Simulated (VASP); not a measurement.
# C (Fmmm) in VASP: notebook

C is run at these levels: r2SCAN; tasks: single point.

Program: VASP 6.6.1. These are calculated values, not measurements. Logs are shortened: lines on timing, memory, paths and dates and some standing lists are left out, and cuts for length are marked.

## Step 1: The cell of the first run

Symmetry: Fmmm, No. 69, orthorhombic system. The conventional cell has a = 2.308 Å, b = 4.254 Å, c = 7.124 Å, α = 90.00°, β = 90.00°, γ = 90.00°. Within 1.8 Å of C (site symmetry m2m) lie 3 C at 1.35 to 1.42 Å.

## Step 2: Single point, r2SCAN (strain -0.0600 x Voigt [1, 0, 0, 0, 0, 0])

POSCAR reads:

```
C
1.0
    0.0000000000      2.1267565393      3.5617636578
    1.1542459320      0.0000000000      3.5617636578
    1.1542459320      2.1267565393      0.0000000000
C
2
Direct
    0.1667039277      0.8332960723      0.1667039277
    0.8332960723      0.1667039277      0.8332960723
```

INCAR.step1 reads:

```
PREC = Accurate
ENCUT = 520
ISMEAR = 0
SIGMA = 0.05
LREAL = F
LASPH = T
NELM = 80
NBANDS = 11
GGA = PE
ALGO = Normal
EDIFF = 1E-4
LWAVE = T
LCHARG = F
```

INCAR.step2 reads:

```
PREC = Accurate
ENCUT = 520
EDIFF = 1E-7
ISMEAR = 0
SIGMA = 0.05
LREAL = F
LASPH = T
NELM = 80
ALGO = Normal
ISIF = 2
LWAVE = F
LCHARG = F
METAGGA = R2SCAN
LMIXTAU = T
NBANDS = 11
ISTART = 1
```

KPOINTS reads:

```
Automatic mesh
0
Gamma
  14 14 14
```

Potentials or basis: VASP PAW PBE potentials, release 64 (C).

On the command line:

```sh
$ cat potpaw_PBE.64/C/POTCAR > POTCAR
$ cp INCAR.step1 INCAR
$ mpirun -np 1 vasp_std > vasp.out
$ cp INCAR.step2 INCAR
$ mpirun -np 1 vasp_std > vasp.out
```

OUTCAR:

```text
PREC = Accurate
   ENCUT = 520
   EDIFF = 1E-7
   ISMEAR = 0
   LREAL = F
   LASPH = T
   NELM = 80
   ISIF = 2
   METAGGA = R2SCAN
   ISTART = 1

 ion  position               nearest neighbor table
   1  0.167  0.833  0.167-   2 1.35   2 1.35   2 1.42
   2  0.833  0.167  0.833-   1 1.35   1 1.35   1 1.42

  LATTYP: Found a face centered orthorhombic cell.
 ALAT       =     2.3084918640
 B/A-ratio  =     1.8425506041
 C/A-ratio  =     3.0857926886

  Lattice vectors:

 A1 = (   0.0000000000,   2.1267565393,   3.5617636578)
 A2 = (   1.1542459320,   0.0000000000,   3.5617636578)
 A3 = (   1.1542459320,   2.1267565393,   0.0000000000)

Analysis of symmetry for initial positions (statically):
=====================================================================
 Subroutine PRICEL returns:
 Original cell was already a primitive cell.

 Routine SETGRP: Setting up the symmetry group for a
 face centered orthorhombic supercell.

 Subroutine GETGRP returns: Found  8 space group operations
 (whereof  8 operations were pure point group operations)
 out of a pool of  8 trial point group operations.

The static configuration has the point symmetry D_2h.

Analysis of symmetry for dynamics (positions and initial velocities):
=====================================================================
 Subroutine PRICEL returns:
 Original cell was already a primitive cell.

 Routine SETGRP: Setting up the symmetry group for a
 face centered orthorhombic supercell.

 Subroutine GETGRP returns: Found  8 space group operations
 (whereof  8 operations were pure point group operations)
 out of a pool of  8 trial point group operations.

The dynamic configuration has the point symmetry D_2h.

 Subroutine INISYM returns: Found  8 space group operations
 (whereof  8 operations are pure point group operations),
 and found     1 'primitive' translations

----------------------------------------------------------------------------------------

                                     Primitive cell

  volume of cell :      17.4868

  direct lattice vectors                    reciprocal lattice vectors
     0.000000000  2.126756539  3.561763658    -0.433183246  0.235099783  0.140379893
     1.154245932  0.000000000  3.561763658     0.433183246 -0.235099783  0.140379893
     1.154245932  2.126756539  0.000000000     0.433183246  0.235099783 -0.140379893

  length of vectors
     4.148403757  3.744121262  2.419788637     0.512470630  0.512470630  0.512470630

  position of ions in fractional coordinates (direct lattice)
     0.166703928  0.833296072  0.166703928
     0.833296072  0.166703928  0.833296072

  ion indices of the primitive-cell ions
   primitive index   ion index
                 1           1
                 2           2

----------------------------------------------------------------------------------------

 KPOINTS: Automatic mesh

Automatic generation of k-mesh.
 Grid dimensions read from file:
 generate k-points for:   14   14   14

 Generating k-lattice:

  Cartesian coordinates                     Fractional coordinates (reciprocal lattice)
    -0.030941660  0.016792842  0.010027135     0.071428571  0.000000000  0.000000000
     0.030941660 -0.016792842  0.010027135     0.000000000  0.071428571  0.000000000
     0.030941660  0.016792842 -0.010027135     0.000000000  0.000000000  0.071428571

  Length of vectors
     0.036605045  0.036605045  0.036605045

  Shift w.r.t. Gamma in fractional coordinates (k-lattice)
     0.000000000  0.000000000  0.000000000

 Subroutine IBZKPT returns following result:
 ===========================================

 Found    428 irreducible k-points:

 Following reciprocal coordinates:
            Coordinates               Weight
  0.000000  0.000000  0.000000      1.000000
  0.071429 -0.000000 -0.000000      8.000000
  0.142857 -0.000000  0.000000      8.000000
  0.214286  0.000000 -0.000000      8.000000
  0.285714  0.000000 -0.000000      8.000000
  0.357143 -0.000000 -0.000000      8.000000
[... 16 lines left out ...]
  0.214286  0.142857  0.000000      8.000000
  0.285714  0.142857 -0.000000      8.000000
 [... further k-points ...]
   k-points           NKPTS =    428   k-points in BZ     NKDIM =    428   number of bands    NBANDS=     11
   number of dos      NEDOS =    301   number of ions     NIONS =      2
   total plane-waves  NPLWV =  16128
   dimension x,y,z NGX =    32 NGY =   28 NGZ =   18
   dimension x,y,z NGXF=    64 NGYF=   56 NGZF=   36
   ions per type =               2
   NGX,Y,Z   is equivalent  to a cutoff of  12.82, 12.43, 12.37 a.u.
   NGXF,Y,Z  is equivalent  to a cutoff of  25.65, 24.87, 24.73 a.u.
 SYSTEM =  unknown system
   PREC   = accura    normal or accurate (medium, high low for compatibility)
   ISTART =      1    job   : 0-new  1-cont  2-samecut
   ICHARG =      0    charge: 1-file 2-atom 10-const
   ISPIN  =      1    spin polarized calculation?
   LNONCOLLINEAR =      F non collinear calculations
   LSORBIT =      F    spin-orbit coupling
   LASPH  =      T    aspherical Exc in radial PAW
   ENCUT  =  520.0 eV  38.22 Ry    6.18 a.u.   7.71  6.96  4.50*2*pi/ulx,y,z
   NELM   =     80;   NELMIN=  2; NELMDL=  0     # of ELM steps
   EDIFF  = 0.1E-06   stopping-criterion for ELM
   LREAL  =      F    real-space projection
   EDIFFG = 0.1E-05   stopping-criterion for IOM
   NSW    =      0    number of steps for IOM
   IBRION =     -1    ionic relax: 0-MD 1-quasi-New 2-CG
   NFREE  =      0    steps in history (QN), initial steepest desc. (CG)
   ISIF   =      2    stress and relaxation
   ISYM   =      2    0-nonsym 1-usesym 2-fastsym
   POTIM  = 0.5000    time-step for ionic-motion
   TEBEG  =    0.0;   TEEND  =   0.0 temperature during run
   PSTRESS=    0.0 pullay stress
   NELECT =       8.0000    total number of electrons
   NUPDOWN=      -1.0000    fix difference up-down
   EMIN   =  10.00;   EMAX   =-10.00  energy-range for DOS
   EFERMI =   0.00;   METHOD = LEGACY
   ISMEAR =     0;   SIGMA  =   0.05  broadening in eV -4-tet -1-fermi 0-gaus
   EFERMI_NEDOS =   21; number of points for ismear=-14 and -15
   IALGO  =     38    algorithm
   IMIX   =      4    mixing-type and parameters
     AMIX     =   0.40;   BMIX     =  1.00
     AMIX_MAG =   1.60;   BMIX_MAG =  1.00
  volume/ion in A,a.u.               =       8.74        59.00
  Fermi-wavevector in a.u.,A,eV,Ry     =   1.261443  2.383782 21.650125  1.591239
  Thomas-Fermi vector in A             =   2.394902
   LORBIT       =      0    0 simple, 1 ext, 2 COOP (PROOUT), +10 PAW based schemes
   METAGGA = R2SCAN    functional components
   LHFCALC =     F    Hartree Fock is set to
   AEXX    =    0.0000 exact exchange contribution
   IVDW    =     0    specifies the selected vdW correction
   LEPSILON=     F    determine dielectric tensor
   LRPA    =     F    only Hartree local field effects (RPA)
 non-spin polarized calculation
 Gauss-broadening in eV      SIGMA  =   0.05
  energy-cutoff  :      520.00
  volume of cell :       17.49
 maximum number of plane-waves:       486
   NGX = 15   NGY = 13   NGZ =  9

 number of electron       8.0000000 magnetization

 Free energy of the ion-electron system (eV)
  ---------------------------------------------------
  ext. energy  EPLUGINS =         0.00000000
  ---------------------------------------------------
  free energy    TOTEN  =       -19.61479082 eV

  energy without entropy =      -19.61479082  energy(sigma->0) =      -19.61479082

 E-fermi :   4.6276     XC(G=0): -10.9115

 val. band max:        4.3167568256   @ k =   0.4286  -0.2143   0.2857
 cond. band min:       5.3685653907   @ k =  -0.2857   0.0714   0.2857
 fundamental gap:      1.0518085651
 Fermi energy:         4.6275612415

 k-point     1 :       0.0000    0.0000    0.0000
  band No.  band energies     occupation
      1     -16.9920      2.00000
      2      -3.3207      2.00000
      3       1.3565      2.00000
      4       1.8084      2.00000
      5       8.2935      0.00000
      6      13.0171      0.00000
      7      14.9638      0.00000
      8      18.4722      0.00000
      9      20.7225      0.00000
     10      29.6302      0.00000
     11      30.0929      0.00000

 k-point     2 :       0.0714   -0.0000   -0.0000
  band No.  band energies     occupation
      1     -16.8496      2.00000
      2      -3.1745      2.00000
      3       1.0174      2.00000
      4       1.3050      2.00000
      5       8.5180      0.00000
      6      13.4665      0.00000
      7      15.0799      0.00000
      8      17.9362      0.00000
      9      21.0185      0.00000
     10      29.3223      0.00000
     11      30.6183      0.00000

 k-point     3 :       0.1429   -0.0000    0.0000
  band No.  band energies     occupation
      1     -16.4240      2.00000
      2      -2.7363      2.00000
      3      -0.1795      2.00000
      4       0.3365      2.00000
      5       9.1887      0.00000
      6      13.9362      0.00000
      7      16.0605      0.00000
      8      16.4789      0.00000
      9      21.8912      0.00000
     10      28.0577      0.00000
     11      31.7512      0.00000

 k-point     4 :       0.2143    0.0000   -0.0000
  band No.  band energies     occupation
      1     -15.7192      2.00000
      2      -2.0625      2.00000
      3      -2.0067      2.00000
      4      -0.6044      2.00000
      5      10.2885      0.00000
      6      13.7479      0.00000
      7      14.4139      0.00000
      8      18.2203      0.00000
      9      23.1894      0.00000
     10      26.1494      0.00000
     11      30.5345      0.00000

 k-point     5 :       0.2857    0.0000   -0.0000
  band No.  band energies     occupation
      1     -14.7425      2.00000
      2      -4.1704      2.00000
      3      -1.4646      2.00000
      4      -1.0009      2.00000
      5      11.6689      0.00000
      6      12.1559      0.00000
      7      13.4158      0.00000
      8      20.7990      0.00000
      9      23.9427      0.00000
     10      25.0803      0.00000
     11      29.1937      0.00000
[... 211 lines left out ...]
 k-point    21 :      -0.0714    0.0714    0.0000
  band No.  band energies     occupation
      1     -16.4320      2.00000
      2      -2.6555      2.00000
      3      -0.1784      2.00000
      4       0.3362      2.00000
      5       8.9817      0.00000
      6      13.9347      0.00000
      7      16.0617      0.00000
      8      16.4701      0.00000
      9      21.9042      0.00000
     10      28.2195      0.00000
     11      31.9441      0.00000

 k-point    22 :       0.1429    0.1429    0.0000
  band No.  band energies     occupation
      1     -16.9603      2.00000
      2      -3.6253      2.00000
      3       1.3595      2.00000
      4       1.8056      2.00000
      5       9.1075      0.00000
      6      13.0279      0.00000
      7      14.9539      0.00000
      8      18.4734      0.00000
      9      20.7014      0.00000
     10      27.8868      0.00000
     11      30.0924      0.00000

 k-point    23 :       0.2143    0.1429    0.0000
  band No.  band energies     occupation
      1     -16.8043      2.00000
      2      -3.6009      2.00000
      3       1.0208      2.00000
      4       1.3005      2.00000
      5       9.7016      0.00000
      6      13.4825      0.00000
      7      15.0652      0.00000
      8      17.9494      0.00000
      9      20.9806      0.00000
     10      27.1194      0.00000
     11      30.5501      0.00000

 k-point    24 :       0.2857    0.1429   -0.0000
  band No.  band energies     occupation
      1     -16.3683      2.00000
      2      -3.2489      2.00000
      3      -0.1871      2.00000
      4       0.3385      2.00000
      5      10.6888      0.00000
      6      13.9472      0.00000
      7      16.0530      0.00000
      8      16.5382      0.00000
      9      21.8034      0.00000
     10      26.3028      0.00000
     11      31.2943      0.00000

 [... further k-points ...]

------------------------ aborting loop because EDIFF is reached ----------------------------------------

  FORCE on cell =-STRESS in cart. coord.  units (eV):
  Direction    XX          YY          ZZ          XY          YZ          ZX
  --------------------------------------------------------------------------------------
  -------------------------------------------------------------------------------------
  Total        8.5112473      1.4082231     -0.0261430     -0.0000000      0.0000000      0.0000000
  in kB      779.8167651    129.0240974     -2.3952740     -0.0000000      0.0000000      0.0000000
  external PRESSURE =     302.1485295 kB  Pullay stress =       0.0000000 kB

 VOLUME and BASIS-vectors are now :
 -----------------------------------------------------------------------------
  energy-cutoff  :      520.00
  volume of cell :       17.49
      direct lattice vectors                 reciprocal lattice vectors
     0.000000000  2.126756539  3.561763658    -0.433183246  0.235099783  0.140379893
     1.154245932  0.000000000  3.561763658     0.433183246 -0.235099783  0.140379893
     1.154245932  2.126756539  0.000000000     0.433183246  0.235099783 -0.140379893

 POSITION                                       TOTAL-FORCE (eV/Angst)
 -----------------------------------------------------------------------------------
      1.15425      0.70908      3.56176         0.000000     -1.117232      0.000000
      1.15425      3.54444      3.56176         0.000000      1.117232      0.000000
 -----------------------------------------------------------------------------------
    total drift:                               -0.000000     -0.000000      0.000000

  FREE ENERGIE OF THE ION-ELECTRON SYSTEM (eV)
  ---------------------------------------------------
  free  energy   TOTEN  =       -19.6147908158 eV

  energy  without entropy=      -19.6147908158  energy(sigma->0) =      -19.61479082
```

Wall time 3.8 min (1 thread of Intel Xeon Platinum 8488C (Sapphire Rapids), shared host); peak memory 0.19 GiB.

What came out:

```
Free energy   : -19.6148 eV
Pressure      : 30.2 GPa
Largest force : 1.117 eV/Å
```

Forces on the atoms (eV/Å):
```
C    0.000 -1.117  0.000
C    0.000  1.117  0.000
```

Stress tensor (GPa, compression positive):
```
77.98  0.00  0.00
 0.00 12.90  0.00
 0.00  0.00 -0.24
```

Caveat: the cell differs from its parent crystal (strain -0.0600 x Voigt [1, 0, 0, 0, 0, 0]); the stress differs along the axes, from -0 to 78 GPa; the PAW data sets were made with another functional, which shifts forces and pressure a little.

## Step 3: Single point, r2SCAN (strain -0.0450 x Voigt [1, 0, 0, 0, 0, 0])

POSCAR reads:

```
C
1.0
    0.0000000000      2.1267565393      3.5617636578
    1.1726647501      0.0000000000      3.5617636578
    1.1726647501      2.1267565393      0.0000000000
C
2
Direct
    0.1667039277      0.8332960723      0.1667039277
    0.8332960723      0.1667039277      0.8332960723
```

INCAR.step1 reads:

```
SYSTEM = C
PREC     = Accurate       ! precision mode
ENCUT    = 520            ! plane-wave cutoff, eV
ISMEAR   = 0              ! smearing method
SIGMA    = 0.05           ! smearing width, eV
LREAL    = .False.        ! projectors in reciprocal space
LASPH    = .True.         ! aspherical terms in the spheres
NELM     = 100            ! most SCF steps
NBANDS   = 11             ! bands
GGA      = PE             ! functional
ALGO     = Normal         ! electronic algorithm
EDIFF    = 1E-4           ! SCF threshold, eV
LWAVE    = .True.         ! write WAVECAR
LCHARG   = .False.        ! write CHGCAR
```

INCAR.step2 reads:

```
SYSTEM = C
PREC     = Accurate       ! precision mode
ENCUT    = 520            ! plane-wave cutoff, eV
EDIFF    = 1E-7           ! SCF threshold, eV
ISMEAR   = 0              ! smearing method
SIGMA    = 0.05           ! smearing width, eV
LREAL    = .False.        ! projectors in reciprocal space
LASPH    = .True.         ! aspherical terms in the spheres
NELM     = 100            ! most SCF steps
ALGO     = Normal         ! electronic algorithm
ISIF     = 2              ! what is computed and relaxed
LWAVE    = .False.        ! write WAVECAR
LCHARG   = .False.        ! write CHGCAR
METAGGA  = R2SCAN         ! meta-GGA
LMIXTAU  = .True.       
NBANDS   = 11             ! bands
ISTART   = 1
```

KPOINTS reads:

```
regular mesh
0
Gamma
  14 14 14
  0 0 0
```

Potentials or basis: VASP PAW PBE potentials, release 64 (C).

On the command line:

```sh
$ cat potpaw_PBE.64/C/POTCAR > POTCAR
$ cp INCAR.step1 INCAR
$ mpirun -np 1 vasp_std > vasp.out
$ cp INCAR.step2 INCAR
$ mpirun -np 1 vasp_std > vasp.out
```

It took 4.4 min on 1 thread of Intel Xeon Platinum 8488C (Sapphire Rapids), shared host; peak memory 0.19 GiB.

Results (log left out):

```
Free energy   : -19.7315 eV
Pressure      : 21.7 GPa
Largest force : 0.758 eV/Å
```

Forces on the atoms (eV/Å):
```
C    0.000 -0.758  0.000
C    0.000  0.758  0.000
```

Stress tensor (GPa, compression positive):
```
56.11  0.00  0.00
 0.00  9.34  0.00
 0.00  0.00 -0.21
```

Caveat: the cell differs from its parent crystal (strain -0.0450 x Voigt [1, 0, 0, 0, 0, 0]); the stress differs along the axes, from -0 to 56 GPa; the PAW data sets were made with another functional, which shifts forces and pressure a little.

[end of part 1 of 2]
